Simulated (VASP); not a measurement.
# AgRh in VASP: settings compared

The runs below take AgRh through single point, with LDA, PBE.

Program: VASP 6.6.1. These are calculated values, not measurements. Logs are shortened: lines on timing, memory, paths and dates and some standing lists are left out, and cuts for length are marked.

### Step 1. The cell of the first run

It takes space group P-6m2 (No. 187, hexagonal). The conventional cell has a = 2.832 Å, b = 2.832 Å, c = 4.903 Å, α = 90.00°, β = 90.00°, γ = 120.00°. Within 3.7 Å of Ag (site symmetry -6m2) lie 6 Ag at 2.83 Å and 6 Rh at 2.95 Å. Within 3.7 Å of Rh (site symmetry -6m2) lie 6 Rh at 2.83 Å and 6 Ag at 2.95 Å.

### Step 2. Single point, LDA

The input, INCAR:

```
PREC = Accurate
ENCUT = 520
EDIFF = 1E-6
ISMEAR = -1
SIGMA = 0.05
LREAL = F
LASPH = T
NELM = 80
ALGO = Normal
ISIF = 2
LWAVE = F
LCHARG = F
GGA = CA
NBANDS = 20
```

The input, KPOINTS:

```
Automatic mesh
0
Gamma
  11 11 6
```

The input, POSCAR:

```
AgRh
1.0
    2.8320645439      0.0000000000      0.0000000000
   -1.4160322720      2.4526398402      0.0000000000
    0.0000000000      0.0000000000      4.9029122571
Ag Rh
1 1
Direct
    0.0000000000      0.0000000000      0.5000000000
    0.6666666667      0.3333333333      0.0000000000
```

Potentials or basis: VASP PAW LDA potentials, release 64 (Ag, Rh_pv).

The run is started by

```console
cat potpaw_LDA.64/Ag/POTCAR potpaw_LDA.64/Rh_pv/POTCAR > POTCAR
mpirun -np 1 vasp_std > vasp.out
```

OUTCAR:

```text
PREC = Accurate
   ENCUT = 520
   EDIFF = 1E-6
   ISMEAR = -1
   LREAL = F
   LASPH = T
   NELM = 80
   ISIF = 2
   GGA = CA

 ion  position               nearest neighbor table
   1  0.000  0.000  0.500-   2 2.95   2 2.95   2 2.95   2 2.95   2 2.95   2 2.95
   2  0.667  0.333  0.000-   1 2.95   1 2.95   1 2.95   1 2.95   1 2.95   1 2.95

  LATTYP: Found a hexagonal cell.
 ALAT       =     2.8320645439
 C/A-ratio  =     1.7312148721

  Lattice vectors:

 A1 = (   2.8320645439,   0.0000000000,   0.0000000000)
 A2 = (  -1.4160322720,   2.4526398402,   0.0000000000)
 A3 = (   0.0000000000,   0.0000000000,   4.9029122571)

Analysis of symmetry for initial positions (statically):
=====================================================================
 Subroutine PRICEL returns:
 Original cell was already a primitive cell.

 Routine SETGRP: Setting up the symmetry group for a
 hexagonal supercell.

 Subroutine GETGRP returns: Found 12 space group operations
 (whereof 12 operations were pure point group operations)
 out of a pool of 24 trial point group operations.

The static configuration has the point symmetry D_3h.

Analysis of symmetry for dynamics (positions and initial velocities):
=====================================================================
 Subroutine PRICEL returns:
 Original cell was already a primitive cell.

 Routine SETGRP: Setting up the symmetry group for a
 hexagonal supercell.

 Subroutine GETGRP returns: Found 12 space group operations
 (whereof 12 operations were pure point group operations)
 out of a pool of 24 trial point group operations.

The dynamic configuration has the point symmetry D_3h.

 Subroutine INISYM returns: Found 12 space group operations
 (whereof 12 operations are pure point group operations),
 and found     1 'primitive' translations

----------------------------------------------------------------------------------------

                                     Primitive cell

  volume of cell :      34.0558

  direct lattice vectors                    reciprocal lattice vectors
     2.832064544  0.000000000  0.000000000     0.353099297  0.203861974  0.000000000
    -1.416032272  2.452639840  0.000000000     0.000000000  0.407723949  0.000000000
     0.000000000  0.000000000  4.902912257     0.000000000  0.000000000  0.203960411

  length of vectors
     2.832064544  2.832064544  4.902912257     0.407723949  0.407723949  0.203960411

  position of ions in fractional coordinates (direct lattice)
     0.000000000  0.000000000  0.500000000
     0.666666667  0.333333333  0.000000000

  ion indices of the primitive-cell ions
   primitive index   ion index
                 1           1
                 2           2

----------------------------------------------------------------------------------------

 KPOINTS: Automatic mesh

Automatic generation of k-mesh.
 Grid dimensions read from file:
 generate k-points for:   11   11    6

 Generating k-lattice:

  Cartesian coordinates                     Fractional coordinates (reciprocal lattice)
     0.032099936  0.018532907  0.000000000     0.090909091  0.000000000  0.000000000
     0.000000000  0.037065814  0.000000000     0.000000000  0.090909091  0.000000000
     0.000000000  0.000000000  0.033993402     0.000000000  0.000000000  0.166666667

  Length of vectors
     0.037065814  0.037065814  0.033993402

  Shift w.r.t. Gamma in fractional coordinates (k-lattice)
     0.000000000  0.000000000  0.000000000

 Subroutine IBZKPT returns following result:
 ===========================================

 Found     64 irreducible k-points:

 Following reciprocal coordinates:
            Coordinates               Weight
  0.000000  0.000000  0.000000      1.000000
  0.090909  0.000000  0.000000      6.000000
  0.181818 -0.000000  0.000000      6.000000
  0.272727  0.000000  0.000000      6.000000
  0.363636  0.000000  0.000000      6.000000
  0.454545 -0.000000  0.000000      6.000000
[... 16 lines left out ...]
  0.090909  0.090909  0.166667     12.000000
  0.181818  0.090909  0.166667     24.000000
 [... further k-points ...]
   k-points           NKPTS =     64   k-points in BZ     NKDIM =     64   number of bands    NBANDS=     20
   number of dos      NEDOS =    301   number of ions     NIONS =      2
   total plane-waves  NPLWV =  20736
   dimension x,y,z NGX =    24 NGY =   24 NGZ =   36
   dimension x,y,z NGXF=    48 NGYF=   48 NGZF=   72
   ions per type =               1   1
   NGX,Y,Z   is equivalent  to a cutoff of  14.09, 14.09, 12.21 a.u.
   NGXF,Y,Z  is equivalent  to a cutoff of  28.18, 28.18, 24.41 a.u.
 SYSTEM =  unknown system
   PREC   = accura    normal or accurate (medium, high low for compatibility)
   ISTART =      0    job   : 0-new  1-cont  2-samecut
   ICHARG =      2    charge: 1-file 2-atom 10-const
   ISPIN  =      1    spin polarized calculation?
   LNONCOLLINEAR =      F non collinear calculations
   LSORBIT =      F    spin-orbit coupling
   LASPH  =      T    aspherical Exc in radial PAW
   ENCUT  =  520.0 eV  38.22 Ry    6.18 a.u.   5.27  5.27  9.12*2*pi/ulx,y,z
   NELM   =     80;   NELMIN=  2; NELMDL= -5     # of ELM steps
   EDIFF  = 0.1E-05   stopping-criterion for ELM
   LREAL  =      F    real-space projection
   EDIFFG = 0.1E-04   stopping-criterion for IOM
   NSW    =      0    number of steps for IOM
   IBRION =     -1    ionic relax: 0-MD 1-quasi-New 2-CG
   NFREE  =      0    steps in history (QN), initial steepest desc. (CG)
   ISIF   =      2    stress and relaxation
   ISYM   =      2    0-nonsym 1-usesym 2-fastsym
   POTIM  = 0.5000    time-step for ionic-motion
   TEBEG  =    0.0;   TEEND  =   0.0 temperature during run
   PSTRESS=    0.0 pullay stress
   NELECT =      26.0000    total number of electrons
   NUPDOWN=      -1.0000    fix difference up-down
   EMIN   =  10.00;   EMAX   =-10.00  energy-range for DOS
   EFERMI =   0.00;   METHOD = LEGACY
   ISMEAR =    -1;   SIGMA  =   0.05  broadening in eV -4-tet -1-fermi 0-gaus
   EFERMI_NEDOS =   21; number of points for ismear=-14 and -15
   IALGO  =     38    algorithm
   IMIX   =      4    mixing-type and parameters
     AMIX     =   0.40;   BMIX     =  1.00
     AMIX_MAG =   1.60;   BMIX_MAG =  1.00
  volume/ion in A,a.u.               =      17.03       114.91
  Fermi-wavevector in a.u.,A,eV,Ry     =   1.496243  2.827490 30.459968  2.238744
  Thomas-Fermi vector in A             =   2.608285
   LORBIT       =      0    0 simple, 1 ext, 2 COOP (PROOUT), +10 PAW based schemes
   GGA     = CA    functional components
   LHFCALC =     F    Hartree Fock is set to
   AEXX    =    0.0000 exact exchange contribution
   IVDW    =     0    specifies the selected vdW correction
   LEPSILON=     F    determine dielectric tensor
   LRPA    =     F    only Hartree local field effects (RPA)
 non-spin polarized calculation
  energy-cutoff  :      520.00
  volume of cell :       34.06
 maximum number of plane-waves:       930
 NGX is ok and might be reduce to    24
   NGX = 11   NGY = 11   NGZ = 19

 number of electron      26.0000003 magnetization

 Free energy of the ion-electron system (eV)
  ---------------------------------------------------
  ext. energy  EPLUGINS =         0.00000000
  ---------------------------------------------------
  free energy    TOTEN  =       -11.55910665 eV

  energy without entropy =      -11.53164360  energy(sigma->0) =      -11.54537512

 E-fermi :   7.7149     XC(G=0): -12.7973

 val. band max:        7.6989483358   @ k =   0.0909   0.0909   0.3333
 cond. band min:       7.7221077516   @ k =   0.2727   0.0000   0.0000
 fundamental gap:      0.0231594158
 Fermi energy:         7.7149069277

 k-point     1 :       0.0000    0.0000    0.0000
  band No.  band energies     occupation
      1     -37.6653      2.00000
      2     -37.6653      2.00000
      3     -37.6168      2.00000
      4       0.9097      2.00000
      5       2.3416      2.00000
      6       3.6989      2.00000
[... 12 lines left out ...]
     19      26.2775      0.00000
     20      28.1057      0.00000

 k-point     2 :       0.0909    0.0000    0.0000
  band No.  band energies     occupation
      1     -37.6919      2.00000
      2     -37.6718      2.00000
      3     -37.6133      2.00000
      4       1.1575      2.00000
      5       2.4840      2.00000
      6       3.6100      2.00000
[... 12 lines left out ...]
     19      25.5909      0.00000
     20      26.6327      0.00000

 k-point     3 :       0.1818   -0.0000    0.0000
  band No.  band energies     occupation
      1     -37.7628      2.00000
      2     -37.6891      2.00000
      3     -37.6040      2.00000
      4       1.8245      2.00000
      5       2.7864      2.00000
      6       3.5031      2.00000
[... 12 lines left out ...]
     19      25.5074      0.00000
     20      25.7138      0.00000

 k-point     4 :       0.2727    0.0000    0.0000
  band No.  band energies     occupation
      1     -37.8547      2.00000
      2     -37.7116      2.00000
      3     -37.5918      2.00000
      4       2.3970      2.00000
      5       3.0162      2.00000
      6       3.4870      2.00000
[... 12 lines left out ...]
     19      23.6399      0.00000
     20      24.9015      0.00000

 k-point     5 :       0.3636    0.0000    0.0000
  band No.  band energies     occupation
      1     -37.9384      2.00000
      2     -37.7323      2.00000
      3     -37.5805      2.00000
      4       2.3015      2.00000
      5       3.0602      2.00000
      6       3.3083      2.00000
[... 12 lines left out ...]
     19      21.5883      0.00000
     20      21.8668      0.00000
[... 353 lines left out ...]
      6       3.5192      2.00000
[... 12 lines left out ...]
     19      21.4365      0.00000
     20      23.0154      0.00000

 k-point    22 :       0.4545   -0.0000    0.1667
  band No.  band energies     occupation
      1     -37.9877      2.00000
      2     -37.7446      2.00000
      3     -37.5738      2.00000
      4       2.1717      2.00000
      5       2.7103      2.00000
      6       3.5525      2.00000
[... 12 lines left out ...]
     19      20.5789      0.00000
     20      20.9180      0.00000

 k-point    23 :       0.0909    0.0909    0.1667
  band No.  band energies     occupation
      1     -37.7390      2.00000
      2     -37.6853      2.00000
      3     -37.6071      2.00000
      4       1.7893      2.00000
      5       2.7730      2.00000
      6       3.4533      2.00000
[... 12 lines left out ...]
     19      24.8727      0.00000
     20      25.7731      0.00000

 k-point    24 :       0.1818    0.0909    0.1667
  band No.  band energies     occupation
      1     -37.8164      2.00000
      2     -37.7092      2.00000
      3     -37.5963      2.00000
      4       2.4743      2.00000
      5       3.0306      2.00000
      6       3.4083      2.00000
[... 12 lines left out ...]
     19      24.0198      0.00000
     20      25.1945      0.00000

 [... further k-points ...]

------------------------ aborting loop because EDIFF is reached ----------------------------------------

  FORCE on cell =-STRESS in cart. coord.  units (eV):
  Direction    XX          YY          ZZ          XY          YZ          ZX
  --------------------------------------------------------------------------------------
  -------------------------------------------------------------------------------------
  Total       -4.6302657     -4.6302657     -4.2714170      0.0000000     -0.0000000     -0.0000000
  in kB     -217.8338925   -217.8338925   -200.9516189      0.0000000     -0.0000000     -0.0000000
  external PRESSURE =    -212.2064680 kB  Pullay stress =       0.0000000 kB

 VOLUME and BASIS-vectors are now :
 -----------------------------------------------------------------------------
  energy-cutoff  :      520.00
  volume of cell :       34.06
      direct lattice vectors                 reciprocal lattice vectors
     2.832064544  0.000000000  0.000000000     0.353099297  0.203861974  0.000000000
    -1.416032272  2.452639840  0.000000000     0.000000000  0.407723949  0.000000000
     0.000000000  0.000000000  4.902912257     0.000000000  0.000000000  0.203960411

 POSITION                                       TOTAL-FORCE (eV/Angst)
 -----------------------------------------------------------------------------------
      0.00000      0.00000      2.45146         0.000000      0.000000      0.000000
      1.41603      0.81755      0.00000        -0.000000      0.000000      0.000000
 -----------------------------------------------------------------------------------
    total drift:                               -0.000000      0.000000      0.000000

  FREE ENERGIE OF THE ION-ELECTRON SYSTEM (eV)
  ---------------------------------------------------
  free  energy   TOTEN  =       -11.5591066508 eV

  energy  without entropy=      -11.5316435981  energy(sigma->0) =      -11.54537512
```

It took 47 s on 1 thread of Intel Xeon 8259CL, shared host; peak memory 0.17 GiB.

What came out:

```
Free energy            : -11.5591 eV
Pressure               : -21.2 GPa
Band gap on the k mesh : zero (band 13 reaches 8.67 eV, above the bottom of band 14 at 7.49 eV)
```

### Step 3. Single point, PBE (atoms moved at random)

The input, INCAR:

```
PREC = Accurate ; ENCUT = 520
EDIFF = 1E-6 ; ISMEAR = -1
SIGMA = 0.05 ; LREAL = F
LASPH = T ; NELM = 100
ALGO = Fast ; ISIF = 2
LWAVE = F ; LCHARG = T
GGA = PE ; LELF = T
LVHAR = T ; NBANDS = 20
```

KPOINTS is that of step 2.

The input, POSCAR:

```
AgRh
1.0
    2.7775881998      0.0000000000      0.0000000000
   -1.3887940999      2.4054619423      0.0000000000
    0.0000000000      0.0000000000      4.8086020000
Ag Rh
1 1
Direct
   -0.0272880000     -0.0047970000      0.5034490000
    0.6713290000      0.3145220000     -0.0088590000
```

Potentials or basis: VASP PAW PBE potentials, release 64 (Ag, Rh_pv).

The run is started by

```console
cat potpaw_PBE.64/Ag/POTCAR potpaw_PBE.64/Rh_pv/POTCAR > POTCAR
mpirun -np 1 vasp_std > vasp.out
```

It took 5.6 min on 1 thread of Intel Xeon 8259CL, shared host; peak memory 0.34 GiB.

The run converged. Its results:

| Property | Result |
| --- | --- |
| Free energy | -9.4338 eV |
| Pressure | -2.0 GPa |
| Largest force | 0.433 eV/Å |
| Band gap on the k mesh | zero (band 13 reaches 9.87 eV, above the bottom of band 14 at 8.54 eV) |

Forces in eV/Å, atoms in the order of the input:
```
Ag   0.111 -0.047 -0.416
Rh  -0.111  0.047  0.416
```

Stress tensor (GPa, compression positive):
```
-1.77 -0.59 -0.33
-0.59 -2.16  0.13
-0.33  0.13 -2.15
```

Levels at points of the mesh, in eV from the Fermi level:
| k point | band 11 | band 12 | band 13 | band 14 | band 15 | band 16 |
| --- | --- | --- | --- | --- | --- | --- |
| (0.00, 0.00, 0.00) | -1.77 | -1.75 | 0.10 | 0.17 | 0.22 | 5.34 |
| (0.00, 0.00, 0.50) | -2.43 | -1.61 | -1.56 | 0.07 | 0.13 | 11.42 |

Caveat: the cell differs from its parent crystal (atoms moved at random).
